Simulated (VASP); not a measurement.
# HBr (P1) in VASP: further runs, part 2 of 2

VASP 6.6.1. The steps go on from the part before.

### 3 Single point, PBEsol (dynamics (nvt nose hoover) at 200 K, volume x 1.0, from the last frame before)

Contents of INCAR:

```
PREC = Accurate
ENCUT = 520
EDIFF = 1E-6
ISMEAR = -1
SIGMA = 0.05
LREAL = Auto
LASPH = T
NELM = 100
ALGO = Normal
ISIF = 2
LWAVE = F
LCHARG = F
GGA = PS
NBANDS = 46
```

Contents of KPOINTS:

```
Automatic mesh
0
Gamma
  2 2 2
  0.5 0.5 0.5
```

Contents of POSCAR:

```
HBr
1.0
   -5.5550000000      5.6400000000      0.0000000000
   -5.5550000000     -5.6400000000      0.0000000000
    5.5550000000      0.0000000000      6.0630000000
H Br
8 8
Direct
    0.6449178371      0.5207834399     -0.1046704602
    0.0192551537      0.2586790898     -0.0180506350
   -0.8422959557      0.4495749663     -0.0004801254
   -0.2297899529     -0.2941385345      0.6449384793
    0.8680029621      1.0997997706     -0.0136716147
    0.5501466438      0.0910152609      0.3293161801
    0.1352815543      0.7705987529      0.5957793172
    0.1108731782      0.3384724690      0.5867321458
    0.2602594346      0.2526996829      0.5069765793
    0.2638431118      0.7728370834      0.5056722745
    0.2310586232      0.2432366374     -0.0172444334
    0.2483501156      0.7549485199      0.0160592116
    0.7461824195      0.2288797600      0.4617610094
    0.7344399059      0.7474239485      0.4825596239
    0.7801315341      0.2480205412      0.0364138215
    0.7451155908      0.7363771156      0.0075512123
```

Potentials or basis: VASP PAW PBE potentials, release 64 (H, Br).

Command:

```
$ cat potpaw_PBE.64/H/POTCAR potpaw_PBE.64/Br/POTCAR > POTCAR
$ mpirun -np 1 vasp_std > vasp.out
```

OUTCAR:

```text
PREC = Accurate
   ENCUT = 520
   EDIFF = 1E-6
   ISMEAR = -1
   LREAL = Auto
   LASPH = T
   NELM = 100
   ISIF = 2
   GGA = PS

 ion  position               nearest neighbor table
   1  0.645  0.521  0.895-  16 1.47
   2  0.019  0.259  0.982-  11 1.68
   3  0.158  0.450  1.000-  11 1.71
   4  0.770  0.706  0.645-  14 1.43
   5  0.868  0.100  0.986-  15 1.37
   6  0.550  0.091  0.329-  13 1.42
   7  0.135  0.771  0.596-  10 1.52
   8  0.111  0.338  0.587-   9 1.62
   9  0.260  0.253  0.507-   8 1.62
  10  0.264  0.773  0.506-   7 1.52
  11  0.231  0.243  0.983-   2 1.68   3 1.71
  12  0.248  0.755  0.016-
  13  0.746  0.229  0.462-   6 1.42
  14  0.734  0.747  0.483-   4 1.43
  15  0.780  0.248  0.036-   5 1.37
  16  0.745  0.736  0.008-   1 1.47

  LATTYP: Found a face centered orthorhombic cell.
 ALAT       =    11.1100000000
 B/A-ratio  =     1.0153015302
 C/A-ratio  =     1.0914491449

  Lattice vectors:

 A1 = (   0.0000000000,  -5.6400000000,   6.0630000000)
 A2 = (  -5.5550000000,   0.0000000000,   6.0630000000)
 A3 = (  -5.5550000000,  -5.6400000000,   0.0000000000)

Analysis of symmetry for initial positions (statically):
=====================================================================
 Subroutine PRICEL returns:
 Original cell was already a primitive cell.

 Routine SETGRP: Setting up the symmetry group for a
 face centered orthorhombic supercell.

 Subroutine GETGRP returns: Found  1 space group operations
 (whereof  1 operations were pure point group operations)
 out of a pool of  8 trial point group operations.

The static configuration has the point symmetry C_1 .

Analysis of symmetry for dynamics (positions and initial velocities):
=====================================================================
 Subroutine PRICEL returns:
 Original cell was already a primitive cell.
[... 137 lines left out ...]
  Fermi-wavevector in a.u.,A,eV,Ry     =   0.904152  1.708599 11.122628  0.817490
  Thomas-Fermi vector in A             =   2.027564
   LORBIT       =      0    0 simple, 1 ext, 2 COOP (PROOUT), +10 PAW based schemes
   GGA     = PS    functional components
   LHFCALC =     F    Hartree Fock is set to
   AEXX    =    0.0000 exact exchange contribution
   IVDW    =     0    specifies the selected vdW correction
   LEPSILON=     F    determine dielectric tensor
   LRPA    =     F    only Hartree local field effects (RPA)
 non-spin polarized calculation
  energy-cutoff  :      520.00
  volume of cell :      379.91
 maximum number of plane-waves:     10241
 NGX is ok and might be reduce to    60
   NGX = 29   NGY = 29   NGZ = 31

 number of electron      64.0000001 magnetization

 Free energy of the ion-electron system (eV)
  ---------------------------------------------------
  ext. energy  EPLUGINS =         0.00000000
  ---------------------------------------------------
  free energy    TOTEN  =       -41.63821978 eV

  energy without entropy =      -41.63821978  energy(sigma->0) =      -41.63821978

 E-fermi :  -0.0865     XC(G=0):  -7.2931

 val. band max:       -1.2386503974   @ k =  -0.2500   0.2500  -0.2500
 cond. band min:       1.0613363254   @ k =  -0.2500  -0.2500   0.2500
 fundamental gap:      2.2999867228
 Fermi energy:        -0.0864738228

 k-point     1 :       0.2500    0.2500    0.2500
  band No.  band energies     occupation
      1     -17.5705      2.00000
      2     -17.2510      2.00000
      3     -16.0661      2.00000
      4     -15.9359      2.00000
      5     -15.5427      2.00000
      6     -15.3170      2.00000
[... 177 lines left out ...]
     43       5.4617      0.00000
     44       5.9577      0.00000
 [bands above 44 left out]

------------------------ aborting loop because EDIFF is reached ----------------------------------------

  FORCE on cell =-STRESS in cart. coord.  units (eV):
  Direction    XX          YY          ZZ          XY          YZ          ZX
  --------------------------------------------------------------------------------------
  -------------------------------------------------------------------------------------
  Total       -4.6039662     -5.6960857     -1.3637398      2.4258868      1.6901002     -0.7734581
  in kB      -19.4160988    -24.0218454     -5.7512385     10.2305831      7.1275832     -3.2618699
  external PRESSURE =     -16.3963942 kB  Pullay stress =       0.0000000 kB

 VOLUME and BASIS-vectors are now :
 -----------------------------------------------------------------------------
  energy-cutoff  :      520.00
  volume of cell :      379.91
      direct lattice vectors                 reciprocal lattice vectors
    -5.555000000  5.640000000  0.000000000    -0.090009001  0.088652482  0.082467425
    -5.555000000 -5.640000000  0.000000000    -0.090009001 -0.088652482  0.082467425
     5.555000000  0.000000000  6.063000000     0.000000000  0.000000000  0.164934851

 POSITION                                       TOTAL-FORCE (eV/Angst)
 -----------------------------------------------------------------------------------
     -1.50192      0.70012      5.42838        -0.540623     -0.451431      0.086550
      3.91080     -1.35035      5.95356        -0.408862      1.087152      0.153029
      2.17890     -1.64615      6.06009        -1.398684      0.704444      0.102184
     -4.61694      0.36293      3.91026         0.386343      0.226478      0.349764
      0.10291      4.33267      5.98011         0.675326      2.078733     -0.513938
     -1.73230      2.58950      1.99664         0.977357      0.005334     -0.786730
[... 8 lines left out ...]
     -5.50911      3.00111      0.22078        -0.796112     -1.609631      0.336952
     -8.18774      0.04929      0.04578         0.479058      0.371667     -0.202768
 -----------------------------------------------------------------------------------
    total drift:                                0.000837     -0.030007     -0.010788

  FREE ENERGIE OF THE ION-ELECTRON SYSTEM (eV)
  ---------------------------------------------------
  free  energy   TOTEN  =       -41.6382197815 eV

  energy  without entropy=      -41.6382197812  energy(sigma->0) =      -41.63821978
```

It took 94 s on 1 thread of Intel Xeon Platinum 8488C (Sapphire Rapids), shared host; peak memory 0.49 GiB.

Results:

| Quantity | Value |
| --- | --- |
| Free energy | -41.6382 eV |
| Pressure | -1.6 GPa |
| Largest force | 2.853 eV/Å |
| Band gap on the k mesh | 2.30 eV, indirect (least direct gap 2.31 eV) |

Forces in eV/Å, atoms in the order of the input:
```
H   -0.541 -0.451  0.087
H   -0.409  1.087  0.153
H   -1.399  0.704  0.102
H    0.386  0.226  0.350
H    0.675  2.079 -0.514
H    0.977  0.005 -0.787
H   -1.016  0.694 -0.488
H   -1.396  2.039 -0.627
Br   1.232 -1.996  0.730
Br   1.133 -0.625  0.490
Br   0.843 -2.726  0.033
Br   0.847  0.351 -0.154
Br  -0.696 -0.035  0.737
Br  -0.320 -0.116 -0.246
Br  -0.796 -1.610  0.337
Br   0.479  0.372 -0.203
```

Caveat: the PAW data sets were made with another functional, which shifts forces and pressure a little. A k mesh can miss the band edges.

### 4 Single point, PBEsol (dynamics (nvt nose hoover) at 200 K, volume x 1.0, from the last frame before)

Contents of INCAR:

```
SYSTEM = HBr
PREC = Accurate
ENCUT = 520
EDIFF = 1E-6
ISMEAR = -1
SIGMA = 0.05
LREAL = Auto
LASPH = .True.
NELM = 80
ALGO = Normal
ISIF = 2
LWAVE = .False.
LCHARG = .False.
GGA = PS
NBANDS = 46
```

KPOINTS is that of step 3.

Contents of POSCAR:

```
HBr
1.0
   -5.5550000000      5.6400000000      0.0000000000
   -5.5550000000     -5.6400000000      0.0000000000
    5.5550000000      0.0000000000      6.0630000000
H Br
8 8
Direct
    0.7786725663      0.6969507578     -0.1605995382
    0.0473164157      0.2199346781      0.0057601847
   -0.7410618481      0.5609324781     -0.1784908461
   -0.0825913482     -0.2739459582      0.6203892462
    0.6401209222      1.1219808512     -0.0037034471
    0.6333792641      0.3433258953      0.4080626752
    0.0920390514      0.8427518173      0.5178695365
    0.1863643726      0.2600005428      0.3129013690
    0.2628900189      0.2594332813      0.5148426522
    0.2659352517      0.7736152162      0.5086912420
    0.2274858665      0.2564062566     -0.0136038265
    0.2517243211      0.7510244985      0.0172328880
    0.7386340956      0.2189521807      0.4529945571
    0.7279147902      0.7417516697      0.4782358568
    0.7913858917      0.2450998988      0.0404910111
    0.7396529051      0.7313637207      0.0071429985
```

Potentials or basis: VASP PAW PBE potentials, release 64 (H, Br).

Command:

```
$ cat potpaw_PBE.64/H/POTCAR potpaw_PBE.64/Br/POTCAR > POTCAR
$ mpirun -np 1 vasp_std > vasp.out
```

OUTCAR:

```text
SYSTEM = HBr
   PREC = Accurate
   ENCUT = 520
   EDIFF = 1E-6
   ISMEAR = -1
   LREAL = Auto
   LASPH = .True.
   NELM = 80
   ISIF = 2
   GGA = PS

 ion  position               nearest neighbor table
   1  0.779  0.697  0.839-  16 1.46
   2  0.047  0.220  0.006-  11 1.55
   3  0.259  0.561  0.822-  12 1.63
   4  0.917  0.726  0.620-  14 1.45
   5  0.640  0.122  0.996-  15 1.32
   6  0.633  0.343  0.408-  13 1.37
[... 8 lines left out ...]
  15  0.791  0.245  0.040-   5 1.32
  16  0.740  0.731  0.007-   1 1.46

  LATTYP: Found a face centered orthorhombic cell.
 ALAT       =    11.1100000000
 B/A-ratio  =     1.0153015302
 C/A-ratio  =     1.0914491449

  Lattice vectors:

 A1 = (   0.0000000000,  -5.6400000000,   6.0630000000)
 A2 = (  -5.5550000000,   0.0000000000,   6.0630000000)
 A3 = (  -5.5550000000,  -5.6400000000,   0.0000000000)

Analysis of symmetry for initial positions (statically):
=====================================================================
 Subroutine PRICEL returns:
 Original cell was already a primitive cell.

 Routine SETGRP: Setting up the symmetry group for a
 face centered orthorhombic supercell.

 Subroutine GETGRP returns: Found  1 space group operations
 (whereof  1 operations were pure point group operations)
 out of a pool of  8 trial point group operations.

The static configuration has the point symmetry C_1 .

Analysis of symmetry for dynamics (positions and initial velocities):
=====================================================================
 Subroutine PRICEL returns:
 Original cell was already a primitive cell.

 Routine SETGRP: Setting up the symmetry group for a
 face centered orthorhombic supercell.
[... 131 lines left out ...]
     AMIX     =   0.40;   BMIX     =  1.00
     AMIX_MAG =   1.60;   BMIX_MAG =  1.00
  volume/ion in A,a.u.               =      23.74       160.23
  Fermi-wavevector in a.u.,A,eV,Ry     =   0.904152  1.708599 11.122628  0.817490
  Thomas-Fermi vector in A             =   2.027564
   LORBIT       =      0    0 simple, 1 ext, 2 COOP (PROOUT), +10 PAW based schemes
   GGA     = PS    functional components
   LHFCALC =     F    Hartree Fock is set to
   AEXX    =    0.0000 exact exchange contribution
   IVDW    =     0    specifies the selected vdW correction
   LEPSILON=     F    determine dielectric tensor
   LRPA    =     F    only Hartree local field effects (RPA)
 non-spin polarized calculation
  energy-cutoff  :      520.00
  volume of cell :      379.91
 maximum number of plane-waves:     10241
 NGX is ok and might be reduce to    60
   NGX = 29   NGY = 29   NGZ = 31

 number of electron      63.9999997 magnetization

 Free energy of the ion-electron system (eV)
  ---------------------------------------------------
  ext. energy  EPLUGINS =         0.00000000
  ---------------------------------------------------
  free energy    TOTEN  =       -43.25118322 eV

  energy without entropy =      -43.25118322  energy(sigma->0) =      -43.25118322

 E-fermi :  -0.7843     XC(G=0):  -7.2517

 val. band max:       -2.0283529075   @ k =   0.2500   0.2500   0.2500
 cond. band min:       1.9340418022   @ k =  -0.2500  -0.2500   0.2500
 fundamental gap:      3.9623947097
 Fermi energy:        -0.7843314355

 k-point     1 :       0.2500    0.2500    0.2500
  band No.  band energies     occupation
      1     -16.7701      2.00000
      2     -16.3029      2.00000
      3     -15.9375      2.00000
      4     -15.8726      2.00000
      5     -15.7364      2.00000
      6     -15.6277      2.00000
[... 177 lines left out ...]
     43       5.8910      0.00000
     44       6.0240      0.00000
 [bands above 44 left out]

------------------------ aborting loop because EDIFF is reached ----------------------------------------

  FORCE on cell =-STRESS in cart. coord.  units (eV):
  Direction    XX          YY          ZZ          XY          YZ          ZX
  --------------------------------------------------------------------------------------
  -------------------------------------------------------------------------------------
  Total        3.3065134     -1.3486580     -3.0329535      2.2707645      2.5581585     -1.8529317
  in kB       13.9444097     -5.6876344    -12.7907378      9.5763926     10.7884065     -7.8142852
  external PRESSURE =      -1.5113208 kB  Pullay stress =       0.0000000 kB

 VOLUME and BASIS-vectors are now :
 -----------------------------------------------------------------------------
  energy-cutoff  :      520.00
  volume of cell :      379.91
      direct lattice vectors                 reciprocal lattice vectors
    -5.555000000  5.640000000  0.000000000    -0.090009001  0.088652482  0.082467425
    -5.555000000 -5.640000000  0.000000000    -0.090009001 -0.088652482  0.082467425
     5.555000000  0.000000000  6.063000000     0.000000000  0.000000000  0.164934851

 POSITION                                       TOTAL-FORCE (eV/Angst)
 -----------------------------------------------------------------------------------
     -3.53422      0.46091      5.08928         0.268179     -0.057977      0.293227
     -1.45258     -0.97357      0.03492        -1.121667      0.754726     -0.332325
      0.00910     -1.70325      4.98081         0.041709     -1.597111      1.567710
     -5.68317      1.07924      3.76142         0.060687     -0.058861      0.017637
      1.30095      2.92231      6.04055         3.918198     -0.127690     -0.867541
     -3.15881      1.63590      2.47408        -0.463655     -1.809099     -0.409328
[... 8 lines left out ...]
     -5.53275      3.08105      0.24550        -4.037021     -0.027703      0.798938
     -8.13182      0.04675      0.04331        -0.276233      0.068983     -0.284647
 -----------------------------------------------------------------------------------
    total drift:                                0.004403      0.007754      0.010366

  FREE ENERGIE OF THE ION-ELECTRON SYSTEM (eV)
  ---------------------------------------------------
  free  energy   TOTEN  =       -43.2511832222 eV

  energy  without entropy=      -43.2511832222  energy(sigma->0) =      -43.25118322
```

stdout:

```text
POSCAR found type information on POSCAR H Br
 POSCAR found :  2 types and      16 ions
 scaLAPACK will be used
 -----------------------------------------------------------------------------
|                                                                             |
|                                                                             |
|     You enforced a specific xc type in the INCAR file but a different       |
|     I HOPE YOU KNOW WHAT YOU ARE DOING!                                     |
|                                                                             |
 -----------------------------------------------------------------------------

 LDA part: xc-table for (Slater+PW92), standard interpolation
 POSCAR, INCAR and KPOINTS ok, starting setup
 FFT: planning ... GRIDC
 FFT: planning ... GRID_SOFT
 FFT: planning ... GRID
 WAVECAR not read
 entering main loop
```

It took 85 s on 1 thread of Intel Xeon Platinum 8488C (Sapphire Rapids), shared host; peak memory 0.48 GiB.

Results:

```yaml
Free_energy: -43.2512 eV
Pressure: -0.2 GPa
Largest_force: 4.115 eV/Å
Band_gap_on_the_k_mesh: 3.96 eV, indirect (least direct gap 4.03 eV)
```

Forces on the atoms (eV/Å):
```
H    0.268 -0.058  0.293
H   -1.122  0.755 -0.332
H    0.042 -1.597  1.568
H    0.061 -0.059  0.018
H    3.918 -0.128 -0.868
H   -0.464 -1.809 -0.409
H   -0.578  1.175 -0.088
H    0.315  0.122  0.670
Br  -0.287 -0.142 -0.388
Br   0.607 -1.162  0.111
Br   1.218 -0.619  0.189
Br  -0.127  1.582 -1.918
Br   0.502  1.729  0.509
Br  -0.040  0.169  0.131
Br  -4.037 -0.028  0.799
Br  -0.276  0.069 -0.285
```

Levels at points of the mesh, in eV from the valence-band top:
```csv
k point,band 29,band 30,band 31,band 32,band 33,band 34,band 35,band 36
"(0.25, 0.25, 0.25)",-0.42,-0.31,-0.15,0.00,4.35,4.91,5.02,5.38
```

Caveat: the PAW data sets were made with another functional, which shifts forces and pressure a little.
